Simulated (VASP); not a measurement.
A run of VASP 6.6.1:

The input INCAR:

```
SYSTEM = CsH
PREC     = Accurate       ! precision mode
ENCUT    = 500            ! plane-wave cutoff, eV
EDIFF    = 1E-6           ! SCF threshold, eV
ISMEAR   = 0              ! smearing method
SIGMA    = 0.01           ! smearing width, eV
LREAL    = .FALSE.        ! projectors in reciprocal space
LASPH    = .TRUE.         ! aspherical terms in the spheres
NELM     = 120            ! most SCF steps
ALGO     = Normal         ! electronic algorithm
ISIF     = 2              ! what is computed and relaxed
LWAVE    = .FALSE.        ! write WAVECAR
LCHARG   = .FALSE.        ! write CHGCAR
GGA      = PE             ! functional
NBANDS   = 18             ! bands
GGA_COMPAT= .FALSE.
```

The input KPOINTS:

```
regular mesh
0
G
  5 5 5
  0 0 0
```

File POSCAR:

```
CsH
1.0
    4.3682284934      0.0000000000      0.0000000000
   -2.1841142467      3.7829968448      0.0000000000
    0.0000000000      0.0000000000      7.8490599894
Cs H
2 2
Direct
    0.0000000000      0.0000000000      0.0000000000
    0.0000000000      0.0000000000      0.5000000000
    0.3333333333      0.6666666667      0.2500000000
    0.6666666667      0.3333333333      0.7500000000
```

Potentials or basis: VASP PAW PBE potentials, release 64 (Cs_sv, H).

Command:

```sh
$ cat potpaw_PBE.64/Cs_sv/POTCAR potpaw_PBE.64/H/POTCAR > POTCAR
$ mpirun -np 1 vasp_std > vasp.out
```

Hardware: 1 thread of Intel Xeon 8481C, with other jobs on the host.

Task: Estimate the wall time of this run.

Result: Wall time 17 s on 1 thread of Intel Xeon 8481C (shared host), peak memory 0.24 GiB. Counts: scf iterations 14, k points 15.
